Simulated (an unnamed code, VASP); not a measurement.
AlInSbN2: VASP beside the unnamed code

```
CELL_PARAMETERS angstrom
2.96611 0.00000 0.00000
0.00000 5.23212 0.00000
0.00000 0.00000 10.16782
ATOMIC_POSITIONS crystal
Al 0.00000 0.50000 0.39949
In 0.00000 0.00000 0.52867
Sb 0.00000 0.50000 0.68438
N 0.00000 0.00000 0.10086
N 0.00000 0.00000 0.99245
```

Alike in both runs: functional PBE; k mesh 6 × 4 × 4; occupations gaussian, width 0.1 eV; no spin polarisation.

The unnamed code relaxed the structure, and its values are those at the end. VASP's run is a single point on that final structure, the one shown.

|  | VASP | unnamed code |
| --- | --- | --- |
| version | VASP 6.6.1 | unnamed code |
| potentials or method | VASP PAW PBE potentials, release 64 (Al, In_d, Sb_d_GW, N) | scalar-relativistic, plane waves, PAW |
| plane-wave cutoff (eV) | 700 | 420 |
| valence electrons in the cell | 41 | 41 |

|  | VASP | unnamed code | unnamed code less VASP |
| --- | --- | --- | --- |
| gap on the k mesh at the Fermi level (eV) | none | none | - |
| pressure (GPa) | 0.6 | 0.1 | -0.56 |
| rms of the force components (eV/Å) | 0.596 | 0.004 | -0.5925 |

A gap of «none» marks a metal or a gap that the smearing closes. One of these differences is far larger than is usual between the two programs; its cause wasn't traced.

Spin-orbit coupling is off throughout. Noted on VASP's run: the standard files for N, O and F lose accuracy on very short bonds.

How long it took:

- unnamed code: 5.8 min of wall time on 1 thread of an Arm Neoverse V2, started by `dft run input.yaml --threads 1 --pin off --max-ram 2560MiB --backend cpu --events-out ev --progress --plain --runs-dir out`.

Each time is that of a single run on a host shared with other jobs, which can slow it. The unnamed code's time covers its whole relaxation, of 34 steps. The unnamed code was a development build.
